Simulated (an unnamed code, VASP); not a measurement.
# InP in VASP and in the unnamed code

```
In P
1.0
     0.00000    2.95374    2.95374
     2.95374    0.00000    2.95374
     2.95374    2.95374    0.00000
In P
1 1
Direct
  0.00000 0.00000 0.00000
  0.25000 0.25000 0.25000
```

Alike in both runs: functional r2SCAN; k mesh 8 × 8 × 8; occupations gaussian, width 0.02 eV; no spin polarisation.

The unnamed code relaxed the structure, and its values are those at the end. VASP's run is a single point on that final structure, the one shown.

```csv
,VASP,unnamed code
version,VASP 6.6.1,unnamed code
potentials or method,"VASP PAW PBE potentials, release 64 (In_d, P)","scalar-relativistic, plane waves, PAW"
plane-wave cutoff (eV),550,500
valence electrons in the cell,18,18
```

VASP gave:

```
gap on the k mesh at the Fermi level (eV) : 1.03
least direct gap on the mesh (eV)         : 1.03
pressure (GPa)                            : -0.1
```

Q: Which values does the unnamed code return?

A: gap on the k mesh at the Fermi level (eV): 1.02; least direct gap on the mesh (eV): 1.02; pressure (GPa): 0.0.

VASP's potentials were made for PBE, not for r2SCAN.

How long it took:

- unnamed code: 5.6 s of wall time on 4 threads of an Intel Xeon Platinum 8488C (Sapphire Rapids), started by `dft run input.yaml --threads 4 --pin off --max-ram 10240MiB --backend cpu --events-out ev --progress --plain --runs-dir out`.

Each run was timed once on a shared host, so it is rough. The unnamed code's time covers its whole relaxation, of 4 steps. The unnamed code was a development build.
